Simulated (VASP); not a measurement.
Set up this calculation in VASP 6.6.1, as the native input.

```
Task                   : single point
Functional             : r2SCAN
Potentials or basis    : VASP PAW PBE potentials, release 64 (Cd, Se)
Cutoff                 : 520 eV
k mesh                 : 9 × 9 × 6
Occupations            : gaussian, width 0.01 eV
Spin                   : no spin polarisation
Dipole correction      : no
Further INCAR settings : ALGO = Normal; EDIFF = 1e-07; NBANDS = 26
```

CdSe:

```
Cd Se
1.0
     4.30214    0.00000    0.00000
    -2.15107    3.72576    0.00000
     0.00000    0.00000    7.02146
Cd Se
2 2
Direct
  0.33333 0.66667 0.98149
  0.66667 0.33333 0.48149
  0.33333 0.66667 0.39451
  0.66667 0.33333 0.89451
```

This cell differs from its parent crystal: atoms moved along the polar distortion.

One way to write it, as run:

POSCAR

```
CdSe
1.0
    4.3021423044      0.0000000000      0.0000000000
   -2.1510711522      3.7257645263      0.0000000000
    0.0000000000      0.0000000000      7.0214577968
Cd Se
2 2
Direct
    0.3333333333      0.6666666667     -0.0185055728
    0.6666666667      0.3333333333      0.4814944272
    0.3333333333      0.6666666667      0.3945055728
    0.6666666667      0.3333333333      0.8945055728
```

INCAR.step1

```
SYSTEM = CdSe
PREC = Accurate ; ENCUT = 520
ISMEAR = 0 ; SIGMA = 0.01
LREAL = .False. ; LASPH = .True.
NELM = 60 ; NBANDS = 26
GGA = PE ; ALGO = Normal
EDIFF = 1E-4 ; LWAVE = .True.
LCHARG = .False.
```

INCAR.step2

```
SYSTEM = CdSe
PREC = Accurate ; ENCUT = 520
EDIFF = 1E-7 ; ISMEAR = 0
SIGMA = 0.01 ; LREAL = .False.
LASPH = .True. ; NELM = 60
ALGO = Normal ; ISIF = 2
LWAVE = .False. ; LCHARG = .False.
METAGGA = R2SCAN ; LMIXTAU = .True.
NBANDS = 26 ; ISTART = 1
```

KPOINTS

```
regular mesh
0
Gamma
  9 9 6
  0 0 0
```

Potentials or basis: VASP PAW PBE potentials, release 64 (Cd, Se).

Command:

```bash
$ cat potpaw_PBE.64/Cd/POTCAR potpaw_PBE.64/Se/POTCAR > POTCAR
$ cp INCAR.step1 INCAR
$ mpirun -np 1 vasp_std > vasp.out
$ cp INCAR.step2 INCAR
$ mpirun -np 1 vasp_std > vasp.out
```

It gave:

- Pressure: 2.8 GPa
- Largest force: 0.720 eV/Å
- Band gap on the k mesh: 1.29 eV

Caveat: the cell differs from its parent crystal (atoms moved along the polar distortion); the stress differs along the axes, from -1 to 5 GPa; the PAW data sets were made with another functional, which shifts forces and pressure a little.

Run time: 6.3 min on 1 thread of Intel(R) Xeon(R) 6975P-C (Granite Rapids), on a shared host, peak memory 0.31 GiB.
